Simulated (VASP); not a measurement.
# H2CSO in VASP: notebook

The runs below take H2CSO through single point, with PBEsol.

All numbers are computed with VASP 6.6.1; they aren't measurements. Logs are shortened: lines on timing, memory, paths and dates and some standing lists are left out, and cuts for length are marked.

## (1) The cell of the first run

The cell holds an amorphous packing of atoms, 25 atoms: a = 7.982 Å, b = 7.982 Å, c = 7.982 Å, α = 90.00°, β = 90.00°, γ = 90.00°.

## (2) Single point, PBEsol

INCAR

```
SYSTEM = H2CSO
ALGO = Normal
EDIFF = 1E-6
ENCUT = 520
GGA = PS
GGA_COMPAT = .FALSE.
ISIF = 2
ISMEAR = -1
LASPH = .TRUE.
LCHARG = .TRUE.
LELF = .TRUE.
LREAL = .FALSE.
LVHAR = .TRUE.
LWAVE = .FALSE.
NBANDS = 63
NELM = 120
PREC = Accurate
SIGMA = 0.02
```

KPOINTS

```
k-points
0
G
  1 1 1
  0 0 0
```

POSCAR

```
H2CSO
1.0
    7.9817290000      0.0000000000      0.0000000000
    0.0000000000      7.9817290000      0.0000000000
    0.0000000000      0.0000000000      7.9817290000
O C S H
5 5 5 10
Direct
    0.8190706550      0.2643161651      0.1758766804
    0.5352349096      0.0304069457      0.6293498564
    0.3288761119      0.7332120647      0.4378374660
   -0.0231528783      0.2552955632      0.7081047227
    0.2237359850      1.0668741071      0.8187824969
    0.8495778296      0.3992743928      0.2212302623
    0.5656167981      0.1661294188      0.5980909650
    0.3734028053      0.7843914520      0.3110103087
    0.0812355318      0.3467920296      0.7463169947
    0.1090866403      0.9864529352      0.7868721176
    0.8814506230      0.5806636632      0.2855646941
    0.5878550875      0.3526178351      0.5453204437
    0.4298442104      0.8636474628      0.1398819729
    0.2121720745      0.4806477394      0.7992128021
   -0.0321233658      0.8533614709      0.7685302270
   -0.0961571108      0.9335571278      0.3743925658
   -0.1839200504      0.9472258454      0.4084202809
    0.1236073036      0.0567796777      0.1054783995
    0.0495130817     -0.0169512145      0.1150001460
    0.4008529981      0.4713765652      0.1330789357
    0.3913563089      0.3717114425      0.1324775622
    0.7309193284      0.6546952421      0.6458625694
    0.6778982348      0.7019406447      0.5795360880
    0.6490197801      0.4387896407      0.9197631240
    0.6673741992      0.5289330169      0.9553318585
```

Potentials or basis: VASP PAW PBE potentials, release 64 (O, C, S, H).

Command:

```
$ cat potpaw_PBE.64/O/POTCAR potpaw_PBE.64/C/POTCAR potpaw_PBE.64/S/POTCAR potpaw_PBE.64/H/POTCAR > POTCAR
$ mpirun -np 1 vasp_gam > vasp.out
```

OUTCAR:

```text
SYSTEM = H2CSO
   EDIFF = 1E-6
   ENCUT = 520
   GGA = PS
   ISIF = 2
   ISMEAR = -1
   LASPH = .TRUE.
   LREAL = .FALSE.
   NELM = 120
   PREC = Accurate

 ion  position               nearest neighbor table
   1  0.819  0.264  0.176-   6 1.16
   2  0.535  0.030  0.629-   7 1.14
   3  0.329  0.733  0.438-   8 1.15
   4  0.977  0.255  0.708-   9 1.15
   5  0.224  0.067  0.819-  10 1.15
   6  0.850  0.399  0.221-   1 1.16  11 1.56
   7  0.566  0.166  0.598-   2 1.14  12 1.56
   8  0.373  0.784  0.311-   3 1.15  13 1.57
   9  0.081  0.347  0.746-   4 1.15  14 1.55
  10  0.109  0.986  0.787-   5 1.15  15 1.56
  11  0.881  0.581  0.286-   6 1.56
  12  0.588  0.353  0.545-   7 1.56
  13  0.430  0.864  0.140-   8 1.57
  14  0.212  0.481  0.799-   9 1.55
  15  0.968  0.853  0.769-  10 1.56
  16  0.904  0.934  0.374-  17 0.76
  17  0.816  0.947  0.408-  16 0.76
  18  0.124  0.057  0.105-  19 0.84
  19  0.050  0.983  0.115-  18 0.84
  20  0.401  0.471  0.133-  21 0.80
  21  0.391  0.372  0.132-  20 0.80
  22  0.731  0.655  0.646-  23 0.78
  23  0.678  0.702  0.580-  22 0.78
  24  0.649  0.439  0.920-  25 0.79
  25  0.667  0.529  0.955-  24 0.79

  LATTYP: Found a simple cubic cell.
 ALAT       =     7.9817290000

  Lattice vectors:

 A1 = (   7.9817290000,   0.0000000000,   0.0000000000)
 A2 = (   0.0000000000,   7.9817290000,   0.0000000000)
 A3 = (   0.0000000000,   0.0000000000,   7.9817290000)

Analysis of symmetry for initial positions (statically):
=====================================================================
 Subroutine PRICEL returns:
 Original cell was already a primitive cell.

 Routine SETGRP: Setting up the symmetry group for a
 simple cubic supercell.

 Subroutine GETGRP returns: Found  1 space group operations
 (whereof  1 operations were pure point group operations)
 out of a pool of 48 trial point group operations.

The static configuration has the point symmetry C_1 .

Analysis of symmetry for dynamics (positions and initial velocities):
=====================================================================
 Subroutine PRICEL returns:
 Original cell was already a primitive cell.

 Routine SETGRP: Setting up the symmetry group for a
 simple cubic supercell.

 Subroutine GETGRP returns: Found  1 space group operations
 (whereof  1 operations were pure point group operations)
 out of a pool of 48 trial point group operations.

The dynamic configuration has the point symmetry C_1 .

 Subroutine INISYM returns: Found  1 space group operations
 (whereof  1 operations are pure point group operations),
 and found     1 'primitive' translations

----------------------------------------------------------------------------------------

                                     Primitive cell

  volume of cell :     508.5000

  direct lattice vectors                    reciprocal lattice vectors
     7.981729000  0.000000000  0.000000000     0.125286138  0.000000000  0.000000000
     0.000000000  7.981729000  0.000000000     0.000000000  0.125286138  0.000000000
     0.000000000  0.000000000  7.981729000     0.000000000  0.000000000  0.125286138

  length of vectors
     7.981729000  7.981729000  7.981729000     0.125286138  0.125286138  0.125286138

  position of ions in fractional coordinates (direct lattice)
     0.819070655  0.264316165  0.175876680
     0.535234910  0.030406946  0.629349856
     0.328876112  0.733212065  0.437837466
     0.976847122  0.255295563  0.708104723
     0.223735985  0.066874107  0.818782497
     0.849577830  0.399274393  0.221230262
[... 17 lines left out ...]
     0.649019780  0.438789641  0.919763124
     0.667374199  0.528933017  0.955331859

  ion indices of the primitive-cell ions
   primitive index   ion index
                 1           1
                 2           2
                 3           3
                 4           4
                 5           5
                 6           6
[... 17 lines left out ...]
                24          24
                25          25

----------------------------------------------------------------------------------------

 KPOINTS: k-points

Automatic generation of k-mesh.
 Grid dimensions read from file:
 generate k-points for:    1    1    1

 Generating k-lattice:

  Cartesian coordinates                     Fractional coordinates (reciprocal lattice)
     0.125286138  0.000000000  0.000000000     1.000000000  0.000000000  0.000000000
     0.000000000  0.125286138  0.000000000     0.000000000  1.000000000  0.000000000
     0.000000000  0.000000000  0.125286138     0.000000000  0.000000000  1.000000000

  Length of vectors
     0.125286138  0.125286138  0.125286138

  Shift w.r.t. Gamma in fractional coordinates (k-lattice)
     0.000000000  0.000000000  0.000000000

 Subroutine IBZKPT returns following result:
 ===========================================

 Found      1 irreducible k-points:

 Following reciprocal coordinates:
            Coordinates               Weight
  0.000000  0.000000  0.000000      1.000000
   k-points           NKPTS =      1   k-points in BZ     NKDIM =      1   number of bands    NBANDS=     63
   number of dos      NEDOS =    301   number of ions     NIONS =     25
   total plane-waves  NPLWV = 216000
   dimension x,y,z NGX =    60 NGY =   60 NGZ =   60
   dimension x,y,z NGXF=   120 NGYF=  120 NGZF=  120
   ions per type =               5   5   5  10
   NGX,Y,Z   is equivalent  to a cutoff of  12.50, 12.50, 12.50 a.u.
   NGXF,Y,Z  is equivalent  to a cutoff of  24.99, 24.99, 24.99 a.u.
 SYSTEM =  H2CSO
   PREC   = accura    normal or accurate (medium, high low for compatibility)
   ISTART =      0    job   : 0-new  1-cont  2-samecut
   ICHARG =      2    charge: 1-file 2-atom 10-const
   ISPIN  =      1    spin polarized calculation?
   LNONCOLLINEAR =      F non collinear calculations
   LSORBIT =      F    spin-orbit coupling
   LASPH  =      T    aspherical Exc in radial PAW
   ENCUT  =  520.0 eV  38.22 Ry    6.18 a.u.  14.84 14.84 14.84*2*pi/ulx,y,z
   NELM   =    120;   NELMIN=  2; NELMDL= -5     # of ELM steps
   EDIFF  = 0.1E-05   stopping-criterion for ELM
   LREAL  =      F    real-space projection
   EDIFFG = 0.1E-04   stopping-criterion for IOM
   NSW    =      0    number of steps for IOM
   IBRION =     -1    ionic relax: 0-MD 1-quasi-New 2-CG
   NFREE  =      0    steps in history (QN), initial steepest desc. (CG)
   ISIF   =      2    stress and relaxation
   ISYM   =      2    0-nonsym 1-usesym 2-fastsym
   POTIM  = 0.5000    time-step for ionic-motion
   TEBEG  =    0.0;   TEEND  =   0.0 temperature during run
   PSTRESS=    0.0 pullay stress
   NELECT =      90.0000    total number of electrons
   NUPDOWN=      -1.0000    fix difference up-down
   EMIN   =  10.00;   EMAX   =-10.00  energy-range for DOS
   EFERMI =   0.00;   METHOD = LEGACY
   ISMEAR =    -1;   SIGMA  =   0.02  broadening in eV -4-tet -1-fermi 0-gaus
   EFERMI_NEDOS =   21; number of points for ismear=-14 and -15
   IALGO  =     38    algorithm
   IMIX   =      4    mixing-type and parameters
     AMIX     =   0.40;   BMIX     =  1.00
     AMIX_MAG =   1.60;   BMIX_MAG =  1.00
  volume/ion in A,a.u.               =      20.34       137.26
  Fermi-wavevector in a.u.,A,eV,Ry     =   0.919162  1.736964 11.495000  0.844859
  Thomas-Fermi vector in A             =   2.044325
   LORBIT       =      0    0 simple, 1 ext, 2 COOP (PROOUT), +10 PAW based schemes
   GGA     = PS    functional components
   LHFCALC =     F    Hartree Fock is set to
   AEXX    =    0.0000 exact exchange contribution
   IVDW    =     0    specifies the selected vdW correction
   LEPSILON=     F    determine dielectric tensor
   LRPA    =     F    only Hartree local field effects (RPA)
 non-spin polarized calculation
  energy-cutoff  :      520.00
  volume of cell :      508.50
 maximum number of plane-waves:      6807
 NGX is ok and might be reduce to    60
   NGX = 29   NGY = 29   NGZ = 29

 number of electron      89.9999995 magnetization

 Free energy of the ion-electron system (eV)
  ---------------------------------------------------
  ext. energy  EPLUGINS =         0.00000000
  ---------------------------------------------------
  free energy    TOTEN  =      -134.68148139 eV

  energy without entropy =     -134.68148139  energy(sigma->0) =     -134.68148139

 E-fermi :  -2.6746     XC(G=0):  -6.2788

 val. band max:       -3.2236289935   @ k =   0.0000   0.0000   0.0000
 cond. band min:       1.4952477890   @ k =   0.0000   0.0000   0.0000
 fundamental gap:      4.7188767824
 Fermi energy:        -2.6746378235

 k-point     1 :       0.0000    0.0000    0.0000
  band No.  band energies     occupation
      1     -25.2343      2.00000
      2     -25.2003      2.00000
      3     -25.1768      2.00000
      4     -24.8673      2.00000
      5     -24.7878      2.00000
      6     -16.7550      2.00000
[... 49 lines left out ...]
     56       3.1092      0.00000
     57       3.3923      0.00000
 [bands above 57 left out]

------------------------ aborting loop because EDIFF is reached ----------------------------------------

  FORCE on cell =-STRESS in cart. coord.  units (eV):
  Direction    XX          YY          ZZ          XY          YZ          ZX
  --------------------------------------------------------------------------------------
  -------------------------------------------------------------------------------------
  Total        5.3229041      7.6460963      3.5115515      3.4675542     -0.3634042      0.6624420
  in kB       16.7713603     24.0912543     11.0641660     10.9255398     -1.1450109      2.0872165
  external PRESSURE =      17.3089269 kB  Pullay stress =       0.0000000 kB

 VOLUME and BASIS-vectors are now :
 -----------------------------------------------------------------------------
  energy-cutoff  :      520.00
  volume of cell :      508.50
      direct lattice vectors                 reciprocal lattice vectors
     7.981729000  0.000000000  0.000000000     0.125286138  0.000000000  0.000000000
     0.000000000  7.981729000  0.000000000     0.000000000  0.125286138  0.000000000
     0.000000000  0.000000000  7.981729000     0.000000000  0.000000000  0.125286138

 POSITION                                       TOTAL-FORCE (eV/Angst)
 -----------------------------------------------------------------------------------
      6.53760      2.10970      1.40380        -0.073802     -0.987780     -0.392730
      4.27210      0.24270      5.02330        -0.454340     -3.947734      1.017664
      2.62500      5.85230      3.49470        -0.756405     -1.082189      2.261646
      7.79693      2.03770      5.65190        -2.264406     -1.629181     -0.951289
      1.78580      0.53377      6.53530         2.646634      1.848331      0.374911
      6.78110      3.18690      1.76580         0.010952      0.863683      0.404092
[... 17 lines left out ...]
      5.18030      3.50230      7.34130         0.168338      0.781220      0.236392
      5.32680      4.22180      7.62520        -0.132674     -0.713379     -0.312072
 -----------------------------------------------------------------------------------
    total drift:                                0.001094     -0.001052      0.000822

  FREE ENERGIE OF THE ION-ELECTRON SYSTEM (eV)
  ---------------------------------------------------
  free  energy   TOTEN  =      -134.6814813945 eV

  energy  without entropy=     -134.6814813945  energy(sigma->0) =     -134.68148139
```

It took 34 s on 1 thread of Intel Xeon 6975P-C (Granite Rapids), shared host; peak memory 0.49 GiB.

Results:

```yaml
Free_energy: -134.6815 eV
Pressure: 1.7 GPa
Largest_force: 4.102 eV/Å
Band_gap_on_the_k_mesh: 4.72 eV
```

Forces on the atoms (eV/Å):
```
O   -0.074 -0.988 -0.393
O   -0.454 -3.948  1.018
O   -0.756 -1.082  2.262
O   -2.264 -1.629 -0.951
O    2.647  1.848  0.375
C    0.011  0.864  0.404
C    0.251  3.737 -1.193
C    0.851  1.390 -2.672
C    1.723  2.195  0.771
C   -1.993 -2.489 -0.024
S    0.151  0.088 -0.109
S    0.171  0.049  0.164
S    0.023 -0.357  0.400
S   -0.007  0.080 -0.021
S   -0.047  0.079 -0.263
H   -0.019  0.042  0.000
H   -0.001 -0.010 -0.020
H   -1.466 -1.428  0.308
H    1.344  1.470 -0.132
H   -0.110 -1.127  0.040
H    0.097  1.103  0.079
H   -0.366  0.222 -0.370
H    0.255 -0.178  0.405
H    0.168  0.781  0.236
H   -0.133 -0.713 -0.312
```

Stress tensor (GPa, compression positive):
```
 1.68  1.09  0.21
 1.09  2.41 -0.11
 0.21 -0.11  1.11
```

Levels at points of the mesh, in eV from the valence-band top:
```
           k point  band 42  band 43  band 44  band 45  band 46  band 47  band 48  band 49
(0.00, 0.00, 0.00)    -0.33    -0.27    -0.15     0.00     4.72     4.87     4.92     4.98
```

Caveat: the k points lie up to 0.79 Å⁻¹ apart; the PAW data sets were made with another functional, which shifts forces and pressure a little.

## (3) Single point, PBEsol

INCAR

```
SYSTEM = H2CSO
ALGO = Normal
EDIFF = 1E-6
ENCUT = 520
GGA = PS
GGA_COMPAT = .False.
ISIF = 2
ISMEAR = -1
LASPH = .True.
LCHARG = .True.
LELF = .True.
LREAL = .False.
LVHAR = .True.
LWAVE = .False.
NBANDS = 63
NELM = 120
PREC = Accurate
SIGMA = 0.02
```

KPOINTS

```
k-points
0
Gamma
  1 1 1
  0 0 0
```

POSCAR

```
H2CSO
1.0
    7.9817290000      0.0000000000      0.0000000000
    0.0000000000      7.9817290000      0.0000000000
    0.0000000000      0.0000000000      7.9817290000
O C S H
5 5 5 10
Direct
    0.7925350510      0.2693777251      0.2263795225
    0.5866899265      0.0152347944      0.5932173342
    0.3002357008      0.7768993410      0.4458432503
   -0.0443011784      0.3044202578      0.7326983915
    0.2582022016      1.0313554870      0.8253349619
    0.8183565240      0.4072551198      0.2614846984
    0.5854495937      0.1600906270      0.5697888265
    0.3620644099      0.8079076601      0.3175878309
    0.0771512037      0.3700200796      0.7822991735
    0.1299593108      0.9628490268      0.8043745910
    0.8576086710      0.5947082393      0.2984065232
    0.5656042695      0.3590450139      0.5531758846
    0.4290423792      0.8665415726      0.1421747093
    0.2362395416      0.4789814337      0.8392793090
   -0.0270993916      0.8581849872      0.7698081456
   -0.1148372740      0.9282199383      0.3798299842
   -0.1172928823      1.0034793213      0.4389399841
    0.0450403666     -0.1161778357      0.1942436282
   -0.0130924014     -0.0611521639      0.1496668203
    0.3343636448      0.4353442719      0.2345857646
    0.2814553087      0.4324626907      0.3082915995
    0.5240969720      0.7405788896      0.7058119864
    0.5480516815      0.6594310581      0.7560391990
    0.6991467638      0.4924246363      0.8955202563
    0.7421950808      0.5667944878      0.9319033508
```

Potentials or basis: VASP PAW PBE potentials, release 64 (O, C, S, H).

Command:

```
$ cat potpaw_PBE.64/O/POTCAR potpaw_PBE.64/C/POTCAR potpaw_PBE.64/S/POTCAR potpaw_PBE.64/H/POTCAR > POTCAR
$ mpirun -np 1 vasp_gam > vasp.out
```

Run time: 33 s. Hardware: 1 thread of Intel Xeon 6975P-C (Granite Rapids), shared host; peak memory 0.49 GiB.

Results (log left out):

| Item | Value |
| --- | --- |
| Free energy | -134.8548 eV |
| Pressure | 0.4 GPa |
| Largest force | 2.447 eV/Å |
| Band gap on the k mesh | 4.55 eV |

Forces in eV/Å, atoms in the order of the input:
```
O   -0.332 -1.946 -0.442
O    0.252 -0.172 -0.257
O   -0.242 -0.490  0.986
O   -0.005 -0.473  0.063
O    0.194  0.583  0.170
C    0.519  1.785  0.169
C   -0.702  2.073  0.305
C    0.271  0.836 -1.468
C    1.691  1.715  0.433
C    0.740 -0.172 -0.139
S   -0.037  0.121  0.116
S    0.290 -1.918  0.168
S    0.028 -0.368  0.513
S   -1.688 -1.242 -0.457
S   -0.946 -0.458 -0.070
H   -0.106  0.319  0.317
H   -0.071 -0.196 -0.070
H    0.721 -0.587  0.296
H   -0.552  0.575 -0.590
H    0.731  0.044 -1.125
H   -0.787 -0.027  1.065
H    0.148 -0.567  0.360
H   -0.185  0.649 -0.425
H   -0.195 -0.484 -0.201
H    0.265  0.399  0.282
```

Stress tensor (GPa, compression positive):
```
 0.45  0.11 -0.37
 0.11 -0.05  0.12
-0.37  0.12  0.91
```

Levels at points of the mesh, in eV from the valence-band top:
| k point | band 41 | band 42 | band 43 | band 44 | band 45 | band 46 | band 47 | band 48 | band 49 | band 50 |
| --- | --- | --- | --- | --- | --- | --- | --- | --- | --- | --- |
| (0.00, 0.00, 0.00) | -0.45 | -0.37 | -0.29 | -0.20 | 0.00 | 4.55 | 4.71 | 4.78 | 4.80 | 4.89 |

Caveat: the k points lie up to 0.79 Å⁻¹ apart; the PAW data sets were made with another functional, which shifts forces and pressure a little.

(Part 1 of 2 ends here.)
